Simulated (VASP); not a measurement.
Crystal: CdInS3O4.

```
Cd In S O
1.0
     5.58635    0.00000    0.00000
     0.00000    5.58635    0.00000
     0.00000    0.00000    5.58635
Cd In S O
1 1 3 4
Direct
  0.00000 0.00000 0.00000
  0.50000 0.50000 0.50000
  0.00000 0.50000 0.00000
  0.00000 0.00000 0.50000
  0.50000 0.00000 0.00000
  0.22479 0.22479 0.22479
  0.77521 0.77521 0.22479
  0.22479 0.77521 0.77521
  0.77521 0.22479 0.77521
```

The cell was generated, and may not be a known phase.

* Program: VASP 6.6.1
* Task: relaxation of cell and atoms
* Functional: PBE
* Potentials or basis: VASP PAW PBE potentials, release 64 (Cd, In_d, S, O)
* Cutoff: 600 eV
* k mesh: 8 × 8 × 8
* Occupations: gaussian, width 0.1 eV
* Spin: no spin polarisation

At the start: pressure 1.6 GPa; volume 19.37 Å³/atom.

**Question.** How do energy, volume and symmetry change on relaxing?

**Answer.** Over 18 steps the energy falls by 254.5 meV/atom and the volume is 17.33 Å³/atom (-10.5 %); space group P-43m (No. 215, to 0.1 Å) before and after.

Step by step:
```csv
step,energy change (eV),largest force (eV/Å),pressure (GPa),volume (Å³)
1,0.0000,0.2329,1.62,174.34
2,-0.0232,0.0104,-0.42,179.32
3,-0.0243,0.0485,-0.07,178.40
4,-0.0249,0.0632,-0.09,178.24
5,-0.0278,0.1109,-0.15,177.73
6,-0.0384,0.2218,-0.28,176.72
7,-0.0835,0.4922,-0.57,174.72
8,-0.2878,1.1270,-1.19,170.76
9,-1.0335,1.7034,-1.37,163.02
10,-2.1716,0.3487,4.16,148.24
11,-2.1705,0.4852,3.71,148.81
12,-2.1899,0.4638,3.27,149.52
13,-2.2360,0.4050,2.03,151.68
14,-2.2770,0.3029,-0.21,156.05
15,-2.2776,0.2904,-0.49,156.65
16,-2.2823,0.2365,-0.39,156.52
17,-2.2903,0.0646,-0.06,156.14
18,-2.2908,0.0001,0.07,156.00
```

Final structure:
```
Cd In S O
1.0
     5.38321    0.00000    0.00000
     0.00000    5.38321    0.00000
     0.00000    0.00000    5.38321
Cd In S O
1 1 3 4
Direct
  0.00000 0.00000 0.00000
  0.50000 0.50000 0.50000
  0.00000 0.50000 0.00000
  0.00000 0.00000 0.50000
  0.50000 0.00000 0.00000
  0.27627 0.27627 0.27627
  0.72373 0.72373 0.27627
  0.27627 0.72373 0.72373
  0.72373 0.27627 0.72373
```

Caveat: an odd number of electrons without spin polarisation forces a metal; a magnetic or distorted state may lie lower.

The PBE cell relaxation behind this (9 atoms in its input) needed 77 min on one MPI rank of Intel Xeon 6975P-C (Granite Rapids). Command: `mpirun -np 1 vasp_std > vasp.out`. The host was shared, so the time is rough.
